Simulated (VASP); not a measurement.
The system is AlN.

```
CELL_PARAMETERS angstrom
3.11000 0.00000 0.00000
-1.55500 2.69334 0.00000
0.00000 0.00000 4.98000
ATOMIC_POSITIONS crystal
Al 0.33333 0.66667 0.00000
Al 0.66667 0.33333 0.50000
N 0.33333 0.66667 0.38200
N 0.66667 0.33333 0.88200
```

- Program: VASP 6.6.1
- Task: relaxation of cell and atoms
- Functional: LDA
- Potentials or basis: VASP PAW LDA potentials, release 64 (Al, N)
- Cutoff: 600 eV
- k mesh: 8 × 8 × 5
- Occupations: gaussian, width 0.01 eV
- Spin: no spin polarisation

At the start: pressure -3.8 GPa; volume 10.43 Å³/atom.

Question: How do energy, volume and symmetry change on relaxing?

Answer: Over 5 steps the energy falls by 2.3 meV/atom and the volume is 10.24 Å³/atom (-1.8 %); space group P6_3mc (No. 186, to 0.1 Å) before and after.

Step by step:
| step | energy change (eV) | largest force (eV/Å) | pressure (GPa) | volume (Å³) |
| --- | --- | --- | --- | --- |
| 1 | 0.0000 | 0.0157 | -3.79 | 41.71 |
| 2 | -0.0010 | 0.0170 | 3.80 | 40.24 |
| 3 | -0.0092 | 0.0006 | -0.01 | 40.95 |
| 4 | -0.0092 | 0.0010 | 0.06 | 40.93 |
| 5 | -0.0092 | 0.0049 | -0.05 | 40.96 |

Final structure:
```cif
data_structure
_symmetry_space_group_name_H-M 'P 1'
_symmetry_Int_Tables_number 1
_cell_length_a 3.0914
_cell_length_b 3.0914
_cell_length_c 4.9485
_cell_angle_alpha 90.000
_cell_angle_beta 90.000
_cell_angle_gamma 120.000
_cell_volume 40.96
loop_
_atom_site_label
_atom_site_type_symbol
_atom_site_fract_x
_atom_site_fract_y
_atom_site_fract_z
_atom_site_occupancy
Al1 Al 0.33333 0.66667 0.00007 1
Al2 Al 0.66667 0.33333 0.50007 1
N1 N 0.33333 0.66667 0.38193 1
N2 N 0.66667 0.33333 0.88193 1
```

Run time: the LDA cell relaxation behind this (4 atoms in its input) took 58 s on one MPI rank of Intel Xeon Platinum 8259CL (Skylake/Cascade Lake). The command was `mpirun -np 1 vasp_std > vasp.out`. The host was shared with other jobs, which can slow a run.
